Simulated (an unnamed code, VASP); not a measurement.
**One calculation of Al2Zn, two programs**

Contents of INCAR:

```
SYSTEM = Al2Zn
PREC = Accurate
ENCUT = 520
EDIFF = 1E-6
ISMEAR = 0
SIGMA = 0.15
LREAL = .False.
LASPH = .True.
NELM = 80
ALGO = Fast
ISIF = 2
LWAVE = .False.
LCHARG = .False.
NBANDS = 16
```

Contents of KPOINTS:

```
Automatic mesh
0
Gamma
  18 18 8
  0 0 0
```

Contents of POSCAR:

```
Al2Zn
1.0
    2.6940393939      0.0000000000      0.0000000000
   -1.3470196969      2.3331065539      0.0000000000
    0.0000000000      0.0000000000      6.0615886363
Al Zn
2 1
Direct
    0.3333333333      0.6666666667      0.3282219152
    0.6666666667      0.3333333333      0.6717780848
    0.0000000000      0.0000000000      0.0000000000
```

Input for the unnamed code:

```yaml
crystal:
  lattice:
    - [2.6940393939, 0.0, 0.0]
    - [-1.3470196969, 2.3331065539, 0.0]
    - [0.0, 0.0, 6.0615886363]
  atoms:
    - { symbol: Al, position: [0.3333333333, 0.6666666667, 0.3282219152] }
    - { symbol: Al, position: [0.6666666667, 0.3333333333, 0.6717780848] }
    - { symbol: Zn, position: [0.0, 0.0, 0.0] }
basis:
  ecutwfc: 520.0
kpoints:
  mp_grid: { grid: [18, 18, 8] }
hamiltonian:
  xc: lda
  pseudopotentials: { kind: paw }
scf:
  occupations: { method: gaussian, width: 0.15 }
output:
  forces: true
  stress: true
  eigenvalues: true
```

Alike in both runs: task single point; functional LDA; k mesh 18 × 18 × 8; occupations gaussian, width 0.15 eV; no spin polarisation.

|  | VASP | unnamed code |
| --- | --- | --- |
| version | VASP 6.6.1 | unnamed code |
| potentials or method | VASP PAW LDA potentials, release 64 (Al, Zn) | scalar-relativistic, plane waves, PAW |
| plane-wave cutoff (eV) | 520 | 520 |
| valence electrons in the cell | 18 | 18 |

|  | VASP | unnamed code | unnamed code less VASP |
| --- | --- | --- | --- |
| gap on the k mesh at the Fermi level (eV) | none | none | - |
| pressure (GPa) | 24.1 | 23.8 | -0.21 |
| traceless stress, the component that is largest in VASP (GPa) | 4.54 | 4.45 | -0.084 |
| rms of the force components (eV/Å) | 0.020 | 0.014 | -0.0061 |

LDA's correlation is that of Perdew and Zunger in VASP and of Perdew and Wang (1992) in the unnamed code. Atom by atom the forces differ by 0.006 eV/Å (rms over components). A gap of «none» marks a metal or a gap that the smearing closes.

Run times:

- unnamed code: 20 s of wall time on 1 thread of an Arm Neoverse N1, started by `dft run input.yaml --threads 1 --pin off --max-ram 2048MiB --backend cpu --events-out ev --progress --plain --runs-dir out`.

Each time is that of a single run on a shared host, so it is rough. A time includes anything else that the run computed. The unnamed code was a development build.
